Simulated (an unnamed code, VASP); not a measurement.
## Two plane-wave programs on CdSe

```
Cd Se
1.0
     4.16408    0.00000    0.00000
    -2.08204    3.60620    0.00000
     0.00000    0.00000    7.47541
Cd Se
2 2
Direct
  0.66667 0.33333 0.00000
  0.33333 0.66667 0.50000
  0.66667 0.33333 0.37500
  0.33333 0.66667 0.87500
```

Alike in both runs: task single point; functional r2SCAN; k mesh 12 × 12 × 4; occupations gaussian, width 0.05 eV; no spin polarisation.

|  | VASP | unnamed code |
| --- | --- | --- |
| version | VASP 6.6.1 | unnamed code |
| potentials or method | VASP PAW PBE potentials, release 64 (Cd, Se) | scalar-relativistic, plane waves, PAW |
| plane-wave cutoff (eV) | 520 | 500 |
| valence electrons in the cell | 36 | 72 |

VASP gave:

```
gap on the k mesh at the Fermi level (eV)                     : 0.98
least direct gap on the mesh (eV)                             : 0.98
pressure (GPa)                                                : 2.6
traceless stress, the component that is largest in VASP (GPa) : -5.38
rms of the force components (eV/Å)                            : 0.325
```

Q: Which values does the unnamed code return?

A: gap on the k mesh at the Fermi level (eV): 0.99; least direct gap on the mesh (eV): 0.99; pressure (GPa): 2.3; traceless stress, the component that is largest in VASP (GPa): -5.27; rms of the force components (eV/Å): 0.313.

VASP's potentials were made for PBE, not for r2SCAN. Atom by atom the forces differ by 0.012 eV/Å (rms over components). VASP's potentials hold 36 valence electrons a cell and the unnamed code's 72, so a difference there can come from the potentials and not from the codes.

Run times:

- unnamed code: 86 s of wall time on 1 thread of an Intel Xeon Platinum 8259CL (Skylake/Cascade Lake), started by `dft run input.yaml --threads 1 --pin off --max-ram 2560MiB --backend cpu --events-out ev --progress --plain --runs-dir out`.

Each time is that of a single run on a host shared with other jobs, which can slow it. A time includes anything else that the run computed. The unnamed code was a development build. These times show the scale of the cost.
